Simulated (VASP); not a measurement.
MnS, 2 atoms in the cell. The typed cell holds 2 atoms: a = 3.498 Å, b = 3.498 Å, c = 3.498 Å, α = 60.00°, β = 60.00°, γ = 60.00°.  This cell differs from its parent crystal: atoms moved at random.

| Item | Value |
| --- | --- |
| Program | VASP 6.6.1 |
| Task | single point |
| Functional | PBEsol |
| Dispersion | D4 |
| Potentials or basis | VASP PAW PBE potentials, release 64 (Mn_pv, S) |
| Cutoff | 500 eV |
| k mesh | 9 × 9 × 9 |
| Occupations | gaussian, width 0.05 eV |
| Spin | collinear spin, ferromagnetic start |
| Starting moments | [3.0, 0.0] μB |
| Fixed moment | 3 μB |
| Hubbard terms | Mn d U = 3.5 eV |
| Dipole correction | no |
| Further INCAR settings | ALGO = Normal; EDIFF = 1e-06; NBANDS = 20 |

Potentials or basis: VASP PAW PBE potentials, release 64 (Mn_pv, S).

Run with:

```sh
$ cat potpaw_PBE.64/Mn_pv/POTCAR potpaw_PBE.64/S/POTCAR > POTCAR
$ mpirun -np 1 vasp_std > vasp.out
```

Hardware: 1 thread of Oxide Virtual Turin-like Processor, on a shared host.

Question: How long does it take, and how much memory?

Answer: Run time: 9.6 min on 1 thread of Oxide Virtual Turin-like Processor, on a shared host, peak memory 0.37 GiB. Counts: scf iterations 15, k points 365.
